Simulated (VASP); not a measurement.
Write the native input for VASP 6.6.1 that does the following.

```yaml
Task: single point
Functional: PBE
Dispersion: D3(BJ)
Potentials_or_basis: VASP PAW PBE potentials, release 64 (Pb_d, Se)
Cutoff: 520 eV
k_mesh: 10 × 10 × 10
Occupations: gaussian, width 0.03 eV
Spin: no spin polarisation
Dipole_correction: no
Further_INCAR_settings: ALGO = Normal; EDIFF = 1e-06; NBANDS = 17
```

The structure of PbSe lies in POSCAR:

```
PbSe
1.0
    0.0000000000      3.2357771410      3.0670873374
    3.2357771410      0.0000000000      3.0670873374
    3.2357771410      3.2357771410      0.0000000000
Pb Se
1 1
Direct
    0.0000000000      0.0000000000      0.0000000000
    0.5000000000      0.5000000000      0.5000000000
```

The input as run:

INCAR

```
SYSTEM = PbSe
PREC = Accurate
ENCUT = 520
EDIFF = 1E-6
ISMEAR = 0
SIGMA = 0.03
LREAL = .False.
LASPH = .True.
NELM = 80
ALGO = Normal
ISIF = 2
LWAVE = .False.
LCHARG = .False.
GGA = PE
IVDW = 12
NBANDS = 17
```

KPOINTS

```
Automatic mesh
0
Gamma
  10 10 10
  0 0 0
```

Potentials or basis: VASP PAW PBE potentials, release 64 (Pb_d, Se).

Launch:

```console
$ cat potpaw_PBE.64/Pb_d/POTCAR potpaw_PBE.64/Se/POTCAR > POTCAR
$ mpirun -np 1 vasp_std > vasp.out
```

Results of the run:

The pressure is -1.9 GPa and the band gap on the k mesh is 0.54 eV. The dispersion energy per atom is -0.337 eV.

Caveat: spin-orbit coupling is left out, which moves the levels of the heavy elements.

It took 36 s on 1 thread of Intel(R) Xeon(R) 6975P-C (Granite Rapids), on a shared host, peak memory 0.29 GiB.
